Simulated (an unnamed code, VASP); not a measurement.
## Hf2ZrTe6 in VASP and in the unnamed code

Contents of INCAR:

```
PREC = Accurate
ENCUT = 600
EDIFF = 1E-6
ISMEAR = 0
SIGMA = 0.1
LREAL = False
LASPH = True
NELM = 60
ALGO = Normal
ISIF = 3
LWAVE = False
LCHARG = False
GGA = PE
IBRION = 2
NSW = 100
EDIFFG = -0.01
```

KPOINTS

```
Automatic mesh
0
Gamma
  12 12 2
```

File POSCAR:

```
Hf2ZrTe6
1.0
    3.9647223309      0.0000000000      0.0000000000
   -1.9823611654      3.4335502575      0.0000000000
    0.0000000000      0.0000000000     21.4566570889
Zr Hf Te
1 2 6
Direct
    0.0000000000      0.0000000000      0.0000000000
    0.0000000000      0.0000000000      0.3322472099
    0.0000000000      0.0000000000      0.6677527901
    0.3333333333      0.6666666667      0.0840546241
    0.3333333333      0.6666666667      0.4152290761
    0.3333333333      0.6666666667      0.7506203871
    0.6666666667      0.3333333333      0.2493796129
    0.6666666667      0.3333333333      0.5847709239
    0.6666666667      0.3333333333      0.9159453759
```

Input for the unnamed code:

```yaml
crystal:
  lattice:
    - [3.9647223309, 0.0, 0.0]
    - [-1.9823611654, 3.4335502575, 0.0]
    - [0.0, 0.0, 21.4566570889]
  atoms:
    - { symbol: Zr, position: [0.0, 0.0, 0.0] }
    - { symbol: Hf, position: [0.0, 0.0, 0.3322472099] }
    - { symbol: Hf, position: [0.0, 0.0, 0.6677527901] }
    - { symbol: Te, position: [0.3333333333, 0.6666666667, 0.0840546241] }
    - { symbol: Te, position: [0.3333333333, 0.6666666667, 0.4152290761] }
    - { symbol: Te, position: [0.3333333333, 0.6666666667, 0.7506203871] }
    - { symbol: Te, position: [0.6666666667, 0.3333333333, 0.2493796129] }
    - { symbol: Te, position: [0.6666666667, 0.3333333333, 0.5847709239] }
    - { symbol: Te, position: [0.6666666667, 0.3333333333, 0.9159453759] }
basis:
  ecutwfc: 420
kpoints:
  mp_grid: { grid: [12, 12, 2] }
hamiltonian:
  xc: pbe
scf:
  occupations: { method: gaussian, width: 0.1 }
output:
  forces: true
  stress: true
  eigenvalues: true
  write_density: true
  write_potential: true
  elf: true
  volumetric_format: npy
relax:
  adjacent_minimum: "off"
  f_tol: 0.01
  max_steps: 80
  cell: { stress_tol: 0.05 }
```

Alike in both runs: task relaxation of cell and atoms; functional PBE; k mesh 12 × 12 × 2; occupations gaussian, width 0.1 eV; no spin polarisation.

|  | VASP | unnamed code |
| --- | --- | --- |
| version | VASP 6.6.1 | unnamed code |
| potentials or method | VASP PAW PBE potentials, release 64 (Zr_sv, Hf_pv, Te) | scalar-relativistic, plane waves, PAW |
| plane-wave cutoff (eV) | 600 | 420 |
| valence electrons in the cell | 68 | 160 |

|  | VASP | unnamed code | unnamed code less VASP |
| --- | --- | --- | --- |
| gap on the k mesh at the Fermi level, each at its own relaxed structure (eV) | none | none | - |
| relaxed volume (Å³/atom) | 32.49 | 32.64 | +0.153 |
| relaxed length of the cell vector where the two differ most in proportion (Å) | 21.421 | 21.469 | +0.0485 |

A gap of «none» marks a metal or a gap that the smearing closes. VASP's potentials hold 68 valence electrons a cell and the unnamed code's 160, so a difference there can come from the potentials and not from the codes.

Spin-orbit coupling is off throughout.

How long it took:

- unnamed code: 262 s of wall time on 1 thread of an Arm Neoverse V2, started by `dft run input.yaml --threads 1 --pin off --max-ram 2560MiB --backend cpu --events-out ev --progress --plain --runs-dir out`.

Each time is that of a single run on a host shared with other jobs, which can slow it. The unnamed code's time covers its whole relaxation, of 4 steps. The unnamed code was a development build. These times show the scale of the cost.
